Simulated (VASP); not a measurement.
Wanted: the native input for a VASP 6.6.1 run.

| Property | Result |
| --- | --- |
| Task | single point |
| Functional | revPBE |
| Potentials or basis | VASP PAW PBE potentials, release 64 (Cr_pv) |
| Cutoff | 520 eV |
| k mesh | 11 × 11 × 18 |
| Occupations | fermi-dirac, width 0.1 eV |
| Spin | no spin polarisation |
| Dipole correction | no |
| Further INCAR settings | ALGO = Normal; EDIFF = 1e-07; NBANDS = 25 |

The structure of Cr lies in POSCAR:

```
Cr
1.0
    4.2538943468      0.0000000000      0.0000000000
   -2.1269471734      3.6839805694      0.0000000000
    0.0000000000      0.0000000000      2.3041048015
Cr
3
Direct
    0.0000000000      1.0000000000      0.0000000000
    0.3333333333      0.6666666667      0.5000000000
    0.6666666667      0.3333333333      0.5000000000
```

This isn't the form of Cr at room conditions, which is bcc.

These files were run (other wordings do the same):

INCAR

```
ALGO = Normal
EDIFF = 1E-7
ENCUT = 520
GGA = RE
ISIF = 2
ISMEAR = -1
LASPH = T
LCHARG = T
LELF = T
LREAL = F
LVHAR = T
LWAVE = F
NBANDS = 25
NELM = 60
PREC = Accurate
SIGMA = 0.1
```

KPOINTS

```
k-points
0
Gamma
  11 11 18
```

Potentials or basis: VASP PAW PBE potentials, release 64 (Cr_pv).

Command:

```bash
$ cat potpaw_PBE.64/Cr_pv/POTCAR > POTCAR
$ mpirun -np 1 vasp_std > vasp.out
```

It gave:

* Pressure: -0.2 GPa
* Band gap on the k mesh: zero (bands 18 and 19 overlap by 0.68 eV)

Caveat: the PAW data sets were made with another functional, which shifts forces and pressure a little; the run has no spin polarisation.

It took 60 s on 1 thread of Intel(R) Xeon(R) 6975P-C (Granite Rapids), with other jobs on the host, peak memory 0.22 GiB.
